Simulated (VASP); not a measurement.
**Cs2As: single point with PBEsol**

Cs2As:

```
Cs As
1.0
     0.00000    3.79198    3.79198
     3.79198    0.00000    3.79198
     3.79198    3.79198    0.00000
Cs As
2 1
Direct
  0.25000 0.25000 0.25000
  0.75000 0.75000 0.75000
  0.00000 0.00000 0.00000
```

* Program: VASP 6.6.1
* Task: single point
* Functional: PBEsol
* Potentials or basis: VASP PAW PBE potentials, release 64 (Cs_sv, As)
* Cutoff: 400 eV
* k mesh: 8 × 8 × 8
* Occupations: fermi-dirac, width 0.0902 eV
* Spin: no spin polarisation
* Dipole correction: no
* k mesh for the DOS: 12 × 12 × 12
* Occupations for the DOS: tetrahedron
* Further INCAR settings: ALGO = Normal; EDIFF = 1e-06; NBANDS = 18

* Valence electrons inside the program's atomic spheres: Cs 6.62; As 2.79

Levels at points of the mesh, in eV from the Fermi level:
```csv
k point,band 8,band 9,band 10,band 11,band 12,band 13,band 14,band 15,band 16,band 17
"(0.00, 0.00, 0.00)",-8.04,-8.04,-1.17,-1.17,-1.17,1.93,2.36,2.36,6.34,6.34
"(0.50, 0.00, 0.00)",-8.61,-7.10,-0.31,-0.31,-0.10,2.98,3.83,3.83,5.30,5.68
"(0.50, 0.50, 0.00)",-7.61,-7.49,-1.14,0.37,0.37,1.85,3.51,3.51,5.88,5.89
```

Wall time 81 s on 1 thread of Intel(R) Xeon(R) Processor (Emerald Rapids), on a shared host, peak memory 0.25 GiB.

Caveat: spin-orbit coupling is left out, which moves the levels of the heavy elements.
